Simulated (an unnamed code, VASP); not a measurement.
TiTe2: VASP beside the unnamed code

```
Ti Te
1.0
     3.94096    0.00000    0.00000
    -1.97048    3.41297    0.00000
     0.00000    0.00000    6.87755
Ti Te
1 2
Direct
  0.00000 0.00000 0.00000
  0.66667 0.33333 0.27411
  0.33333 0.66667 0.72589
```

Alike in both runs: task single point; functional PBEsol; k mesh 15 × 15 × 8; occupations gaussian, width 0.1 eV; no spin polarisation.

|  | VASP | unnamed code |
| --- | --- | --- |
| version | VASP 6.6.1 | unnamed code |
| potentials or method | VASP PAW PBE potentials, release 64 (Ti_sv, Te) | scalar-relativistic, plane waves, PAW |
| plane-wave cutoff (eV) | 520 | 420 |
| valence electrons in the cell | 24 | 44 |

|  | VASP | unnamed code | unnamed code less VASP |
| --- | --- | --- | --- |
| gap on the k mesh at the Fermi level (eV) | none | none | - |
| pressure (GPa) | -9.9 | -9.9 | -0.04 |
| traceless stress, the component that is largest in VASP (GPa) | -1.60 | -1.62 | -0.019 |
| rms of the force components (eV/Å) | 0.727 | 0.735 | +0.0080 |

VASP's potentials were made for PBE, not for PBEsol. Atom by atom the forces differ by 0.008 eV/Å (rms over components). A gap of «none» marks a metal or a gap that the smearing closes. VASP's potentials hold 24 valence electrons a cell and the unnamed code's 44, so a difference there can come from the potentials and not from the codes.

Spin-orbit coupling is off throughout.

Run times:

- unnamed code: 25 s of wall time on 1 thread (processor not recorded), started by `dft run input.yaml --threads 1 --pin off --max-ram 1331MiB --backend cpu --events-out ev --progress --plain --runs-dir out`.

Each run was timed once on a shared host, so it is rough. A run may also have computed things that aren't shown. The unnamed code was a development build. These times show the scale of the cost.
